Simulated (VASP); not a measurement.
# Ag (Cmcm) in VASP: single point with PBEsol

Aim: the single point of Ag with PBEsol.

Program: VASP 6.6.1. These are calculated values, not measurements. Logs are shortened: lines on timing, memory, paths and dates and some standing lists are left out, and cuts for length are marked.

**1. The cell of the first run**

The structure is orthorhombic, space group Cmcm (No. 63). Conventional cell: a = 3.225 Å, b = 4.561 Å, c = 4.561 Å, α = 90.00°, β = 90.00°, γ = 90.00°. Ag (site symmetry m2m) has 14 Ag at 2.79 to 3.30 Å within 3.7 Å.

**2. Single point, PBEsol**

Input file INCAR:

```
PREC = Accurate
ENCUT = 520
EDIFF = 1E-6
ISMEAR = 0
SIGMA = 0.15
LREAL = F
LASPH = T
NELM = 60
ALGO = Fast
ISIF = 2
LWAVE = F
LCHARG = T
GGA = PS
LELF = T
LVHAR = T
NBANDS = 18
```

Input file KPOINTS:

```
regular mesh
0
Gamma
  22 22 14
```

Input file POSCAR:

```
Ag
1.0
   -1.6125573273      1.6125573273      1.6125573273
    1.6125573273     -1.6125573273      1.6125573273
    3.2251146547      3.2251146547      0.0000000000
Ag
2
Direct
    0.0109625061     -0.0109625061      0.0000000000
    0.4890374939      0.5109625061      0.5000000000
```

Potentials or basis: VASP PAW PBE potentials, release 64 (Ag).

Run with:

```sh
cat potpaw_PBE.64/Ag/POTCAR > POTCAR
mpirun -np 1 vasp_std > vasp.out
```

OUTCAR:

```text
PREC = Accurate
   ENCUT = 520
   EDIFF = 1E-6
   ISMEAR = 0
   LREAL = F
   LASPH = T
   NELM = 60
   ISIF = 2
   GGA = PS

 ion  position               nearest neighbor table
   1  0.011  0.989  0.000-   2 2.79   2 2.79   2 2.79   2 2.79   2 3.16   2 3.16   2 3.30   2 3.30

   2  0.489  0.511  0.500-   1 2.79   1 2.79   1 2.79   1 2.79   1 3.16   1 3.16   1 3.30   1 3.30

  LATTYP: Found a base centered orthorhombic cell.
 ALAT       =     3.2251146546
 B/A-ratio  =     1.4142135624
 C/A-ratio  =     1.4142135624

  Lattice vectors:

 A1 = (  -1.6125573273,   1.6125573273,   1.6125573273)
 A2 = (   1.6125573273,  -1.6125573273,   1.6125573273)
 A3 = (   3.2251146547,   3.2251146547,   0.0000000000)

Analysis of symmetry for initial positions (statically):
=====================================================================
 Subroutine PRICEL returns:
 Original cell was already a primitive cell.

 Routine SETGRP: Setting up the symmetry group for a
 base centered orthorhombic supercell.

 Subroutine GETGRP returns: Found  8 space group operations
 (whereof  4 operations were pure point group operations)
 out of a pool of  8 trial point group operations.

The static configuration has the point symmetry C_2v.
 The point group associated with its full space group is D_2h.

Analysis of symmetry for dynamics (positions and initial velocities):
=====================================================================
 Subroutine PRICEL returns:
 Original cell was already a primitive cell.

 Routine SETGRP: Setting up the symmetry group for a
 base centered orthorhombic supercell.

 Subroutine GETGRP returns: Found  8 space group operations
 (whereof  4 operations were pure point group operations)
 out of a pool of  8 trial point group operations.

The dynamic configuration has the point symmetry C_2v.
 The point group associated with its full space group is D_2h.

 Subroutine INISYM returns: Found  8 space group operations
 (whereof  4 operations are pure point group operations),
 and found     1 'primitive' translations

----------------------------------------------------------------------------------------

                                     Primitive cell

  volume of cell :      33.5456

  direct lattice vectors                    reciprocal lattice vectors
    -1.612557327  1.612557327  1.612557327    -0.155033248  0.155033248  0.310066496
     1.612557327 -1.612557327  1.612557327     0.155033248 -0.155033248  0.310066496
     3.225114655  3.225114655  0.000000000     0.155033248  0.155033248  0.000000000

  length of vectors
     2.793031221  2.793031221  4.561000885     0.379752351  0.379752351  0.219250122

  position of ions in fractional coordinates (direct lattice)
     0.010962506  0.989037494  0.000000000
     0.489037494  0.510962506  0.500000000

  ion indices of the primitive-cell ions
   primitive index   ion index
                 1           1
                 2           2

----------------------------------------------------------------------------------------

 KPOINTS: regular mesh

Automatic generation of k-mesh.
 Grid dimensions read from file:
 generate k-points for:   22   22   14

 Generating k-lattice:

  Cartesian coordinates                     Fractional coordinates (reciprocal lattice)
    -0.007046966  0.007046966  0.014093932     0.045454545  0.000000000  0.000000000
     0.007046966 -0.007046966  0.014093932     0.000000000  0.045454545  0.000000000
     0.011073803  0.011073803  0.000000000     0.000000000  0.000000000  0.071428571

  Length of vectors
     0.017261470  0.017261470  0.015660723

  Shift w.r.t. Gamma in fractional coordinates (k-lattice)
     0.000000000  0.000000000  0.000000000

 Subroutine IBZKPT returns following result:
 ===========================================

 Found   1064 irreducible k-points:

 Following reciprocal coordinates:
            Coordinates               Weight
  0.000000  0.000000  0.000000      1.000000
  0.045455  0.000000  0.000000      4.000000
  0.090909  0.000000  0.000000      4.000000
  0.136364  0.000000  0.000000      4.000000
  0.181818  0.000000  0.000000      4.000000
  0.227273  0.000000  0.000000      4.000000
[... 16 lines left out ...]
  0.500000  0.045455  0.000000      4.000000
 -0.454545  0.045455  0.000000      4.000000
 [... further k-points ...]
   k-points           NKPTS =   1064   k-points in BZ     NKDIM =   1064   number of bands    NBANDS=     18
   number of dos      NEDOS =    301   number of ions     NIONS =      2
   total plane-waves  NPLWV =  20736
   dimension x,y,z NGX =    24 NGY =   24 NGZ =   36
   dimension x,y,z NGXF=    48 NGYF=   48 NGZF=   72
   ions per type =               2
   NGX,Y,Z   is equivalent  to a cutoff of  14.29, 14.29, 13.12 a.u.
   NGXF,Y,Z  is equivalent  to a cutoff of  28.57, 28.57, 26.24 a.u.
 SYSTEM =  unknown system
   PREC   = accura    normal or accurate (medium, high low for compatibility)
   ISTART =      0    job   : 0-new  1-cont  2-samecut
   ICHARG =      2    charge: 1-file 2-atom 10-const
   ISPIN  =      1    spin polarized calculation?
   LNONCOLLINEAR =      F non collinear calculations
   LSORBIT =      F    spin-orbit coupling
   LASPH  =      T    aspherical Exc in radial PAW
   ENCUT  =  520.0 eV  38.22 Ry    6.18 a.u.   5.19  5.19  8.48*2*pi/ulx,y,z
   NELM   =     60;   NELMIN=  2; NELMDL= -5     # of ELM steps
   EDIFF  = 0.1E-05   stopping-criterion for ELM
   LREAL  =      F    real-space projection
   EDIFFG = 0.1E-04   stopping-criterion for IOM
   NSW    =      0    number of steps for IOM
   IBRION =     -1    ionic relax: 0-MD 1-quasi-New 2-CG
   NFREE  =      0    steps in history (QN), initial steepest desc. (CG)
   ISIF   =      2    stress and relaxation
   ISYM   =      2    0-nonsym 1-usesym 2-fastsym
   POTIM  = 0.5000    time-step for ionic-motion
   TEBEG  =    0.0;   TEEND  =   0.0 temperature during run
   PSTRESS=    0.0 pullay stress
   NELECT =      22.0000    total number of electrons
   NUPDOWN=      -1.0000    fix difference up-down
   EMIN   =  10.00;   EMAX   =-10.00  energy-range for DOS
   EFERMI =   0.00;   METHOD = LEGACY
   ISMEAR =     0;   SIGMA  =   0.15  broadening in eV -4-tet -1-fermi 0-gaus
   EFERMI_NEDOS =   21; number of points for ismear=-14 and -15
   IALGO  =     68    algorithm
   IMIX   =      4    mixing-type and parameters
     AMIX     =   0.40;   BMIX     =  1.00
     AMIX_MAG =   1.60;   BMIX_MAG =  1.00
  volume/ion in A,a.u.               =      16.77       113.19
  Fermi-wavevector in a.u.,A,eV,Ry     =   1.422342  2.687836 27.525341  2.023056
  Thomas-Fermi vector in A             =   2.543056
   LORBIT       =      0    0 simple, 1 ext, 2 COOP (PROOUT), +10 PAW based schemes
   GGA     = PS    functional components
   LHFCALC =     F    Hartree Fock is set to
   AEXX    =    0.0000 exact exchange contribution
   IVDW    =     0    specifies the selected vdW correction
   LEPSILON=     F    determine dielectric tensor
   LRPA    =     F    only Hartree local field effects (RPA)
 non-spin polarized calculation
 RMM-DIIS sequential band-by-band and
 Gauss-broadening in eV      SIGMA  =   0.15
  energy-cutoff  :      520.00
  volume of cell :       33.55
 maximum number of plane-waves:       922
 NGX is ok and might be reduce to    24

 number of electron      21.9999993 magnetization

 Free energy of the ion-electron system (eV)
  ---------------------------------------------------
  ext. energy  EPLUGINS =         0.00000000
  ---------------------------------------------------
  free energy    TOTEN  =        -6.54742154 eV

  energy without entropy =       -6.53969316  energy(sigma->0) =       -6.54355735

 E-fermi :   8.4688     XC(G=0): -12.5101

 val. band max:        8.4676769386   @ k =   0.4091   0.1818   0.0714
 cond. band min:       8.4693209591   @ k =  -0.3182   0.2727   0.3571
 fundamental gap:      0.0016440205
 Fermi energy:         8.4688345330

 k-point     1 :       0.0000    0.0000    0.0000
  band No.  band energies     occupation
      1       0.5167      2.00000
      2       1.9547      2.00000
      3       2.7007      2.00000
      4       3.5061      2.00000
      5       3.5228      2.00000
      6       3.5234      2.00000
[... 10 lines left out ...]
     17      26.4930      0.00000
     18      26.4986      0.00000

 k-point     2 :       0.0455    0.0000    0.0000
  band No.  band energies     occupation
      1       0.5690      2.00000
      2       1.9868      2.00000
      3       2.7123      2.00000
      4       3.5036      2.00000
      5       3.5198      2.00000
      6       3.5479      2.00000
[... 10 lines left out ...]
     17      26.4796      0.00000
     18      26.5181      0.00000

 k-point     3 :       0.0909    0.0000    0.0000
  band No.  band energies     occupation
      1       0.7235      2.00000
      2       2.0785      2.00000
      3       2.7467      2.00000
      4       3.4773      2.00000
      5       3.5083      2.00000
      6       3.6428      2.00000
[... 10 lines left out ...]
     17      26.3790      0.00000
     18      26.6382      0.00000

 k-point     4 :       0.1364    0.0000    0.0000
  band No.  band energies     occupation
      1       0.9721      2.00000
      2       2.2148      2.00000
      3       2.8040      2.00000
      4       3.4346      2.00000
      5       3.4863      2.00000
      6       3.8041      2.00000
[... 375 lines left out ...]
      4       3.2106      2.00000
      5       3.8133      2.00000
      6       3.8875      2.00000
[... 10 lines left out ...]
     17      21.5289      0.00000
     18      24.6963      0.00000

 k-point    23 :       0.5000    0.0455    0.0000
  band No.  band energies     occupation
      1       2.5321      2.00000
      2       2.6691      2.00000
      3       2.9662      2.00000
      4       3.1849      2.00000
      5       3.7911      2.00000
      6       3.8564      2.00000
[... 10 lines left out ...]
     17      21.7809      0.00000
     18      24.5302      0.00000

 k-point    24 :      -0.4545    0.0455    0.0000
  band No.  band energies     occupation
      1       2.5556      2.00000
      2       2.6868      2.00000
      3       2.9799      2.00000
      4       3.2002      2.00000
      5       3.6907      2.00000
      6       3.7485      2.00000
[... 10 lines left out ...]
     17      22.1469      0.00000
     18      24.4912      0.00000

 [... further k-points ...]
[... 5 lines left out ...]
  --------------------------------------------------------------------------------------
  -------------------------------------------------------------------------------------
  Total       -0.0624857     -0.0624857     -0.0672126     -0.0284571     -0.0000000      0.0000000
  in kB       -2.9843896     -2.9843896     -3.2101559     -1.3591469     -0.0000000      0.0000000
  external PRESSURE =      -3.0596450 kB  Pullay stress =       0.0000000 kB

 VOLUME and BASIS-vectors are now :
 -----------------------------------------------------------------------------
  energy-cutoff  :      520.00
  volume of cell :       33.55
      direct lattice vectors                 reciprocal lattice vectors
    -1.612557327  1.612557327  1.612557327    -0.155033248  0.155033248  0.310066496
     1.612557327 -1.612557327  1.612557327     0.155033248 -0.155033248  0.310066496
     3.225114655  3.225114655  0.000000000     0.155033248  0.155033248  0.000000000

 POSITION                                       TOTAL-FORCE (eV/Angst)
 -----------------------------------------------------------------------------------
      1.57720     -1.57720      1.61256        -0.008086      0.008086      0.000000
      1.64791      1.57720      1.61256         0.008086     -0.008086      0.000000
 -----------------------------------------------------------------------------------
    total drift:                                0.000000     -0.000000      0.000000

  FREE ENERGIE OF THE ION-ELECTRON SYSTEM (eV)
  ---------------------------------------------------
  free  energy   TOTEN  =        -6.5474215443 eV

  energy  without entropy=       -6.5396931647  energy(sigma->0) =       -6.54355735
```

It took 8.2 min on 1 thread of Intel Xeon Platinum 8259CL at 2.50GHz (Skylake/Cascade Lake), shared host; peak memory 0.59 GiB.

What came out:

| Property | Result |
| --- | --- |
| Free energy | -6.5474 eV |
| Pressure | -0.3 GPa |
| Largest force | 0.011 eV/Å |
| Band gap on the k mesh | zero (bands 11 and 12 overlap by 8.07 eV) |

Forces on the atoms (eV/Å):
```
Ag  -0.008  0.008  0.000
Ag   0.008 -0.008  0.000
```

Caveat: the PAW data sets were made with another functional, which shifts forces and pressure a little.
